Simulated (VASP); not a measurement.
Wanted: the native input for a VASP 6.6.1 run.

* Task: single point
* Functional: PBE
* Potentials or basis: VASP PAW PBE potentials, release 64 (Zn, Se)
* Cutoff: 520 eV
* k mesh: 4 × 4 × 4
* Occupations: methfessel-paxton, width 0.1 eV
* Spin: no spin polarisation
* Dipole correction: no
* Further INCAR settings: ALGO = Normal; EDIFF = 1e-06; NBANDS = 26

The structure of ZnSe (Stilleite) lies in POSCAR:

```
ZnSe
1.0
    0.0000000000      2.8338000000      2.8338000000
    2.8338000000      0.0000000000      2.8338000000
    5.8119375673      5.8119375673     -0.1443375673
Zn Se
2 2
Direct
    0.0000000000      0.0000000000      0.0000000000
    0.0122650373      0.0122650373      0.4816024441
    0.2530662593      0.2530662593      0.1204006110
    0.2653312966      0.2653312966      0.6020030551
```

These files were run (other wordings do the same):

INCAR

```
  PREC = Accurate
  ENCUT = 520
  EDIFF = 1E-6
  ISMEAR = 1
  SIGMA = 0.1
  LREAL = False
  LASPH = True
  NELM = 100
  ALGO = Normal
  ISIF = 2
  LWAVE = False
  LCHARG = False
  GGA = PE
  NBANDS = 26
```

KPOINTS

```
regular mesh
0
Gamma
  4 4 4
```

Potentials or basis: VASP PAW PBE potentials, release 64 (Zn, Se).

Run with:

```console
$ cat potpaw_PBE.64/Zn/POTCAR potpaw_PBE.64/Se/POTCAR > POTCAR
$ mpirun -np 1 vasp_std > vasp.out
```

It gave:

```json
{
  "Largest force": "0.737 eV/Å",
  "Band gap on the k mesh": "1.07 eV"
}
```

Caveat: the k points lie up to 0.48 Å⁻¹ apart.

Run time: 65 s on 1 thread of Intel Xeon 8259CL, with other jobs on the host, peak memory 0.23 GiB.
